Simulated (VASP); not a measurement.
Wanted: the native input for a VASP 6.6.1 run.

```yaml
Task: single point
Functional: PBE
Potentials_or_basis: VASP PAW PBE potentials, release 64 (Ti_sv, O)
Cutoff: 600 eV
k_mesh: 9 × 9 × 7
Occupations: fermi-dirac, width 0.05 eV
Spin: no spin polarisation
Dipole_correction: no
Further_INCAR_settings: ALGO = Normal; EDIFF = 1e-06; NBANDS = 16
```

The structure of TiO lies in POSCAR:

```
TiO
1.0
    2.9891921431      0.0000000000      0.0000000000
    0.0000000000      2.9891921431      0.0000000000
    0.0000000000      0.0000000000      3.6557184504
Ti O
1 1
Direct
    0.0000000000      0.0000000000      0.0000000000
    0.0000000000      0.0000000000      0.5000000000
```

These files were run (other wordings do the same):

INCAR

```
  PREC = Accurate
  ENCUT = 600
  EDIFF = 1E-6
  ISMEAR = -1
  SIGMA = 0.05
  LREAL = F
  LASPH = T
  NELM = 120
  ALGO = Normal
  ISIF = 2
  LWAVE = F
  LCHARG = F
  GGA = PE
  NBANDS = 16
  GGA_COMPAT = F
```

KPOINTS

```
Automatic mesh
0
Gamma
  9 9 7
```

Potentials or basis: VASP PAW PBE potentials, release 64 (Ti_sv, O).

The run is started by

```bash
$ cat potpaw_PBE.64/Ti_sv/POTCAR potpaw_PBE.64/O/POTCAR > POTCAR
$ mpirun -np 1 vasp_std > vasp.out
```

Results of the run:

| Property | Result |
| --- | --- |
| Pressure | 2.8 GPa |
| Band gap on the k mesh | zero (bands 9 and 10 overlap by 0.78 eV) |

Caveat: the stress differs along the axes, from 1 to 7 GPa; semilocal functionals often make such compounds metallic where correlation or magnetic order opens a gap, which also shifts bond lengths.

It took 18 s on 1 thread of Intel(R) Xeon(R) Processor (Emerald Rapids), on a shared host, peak memory 0.17 GiB.
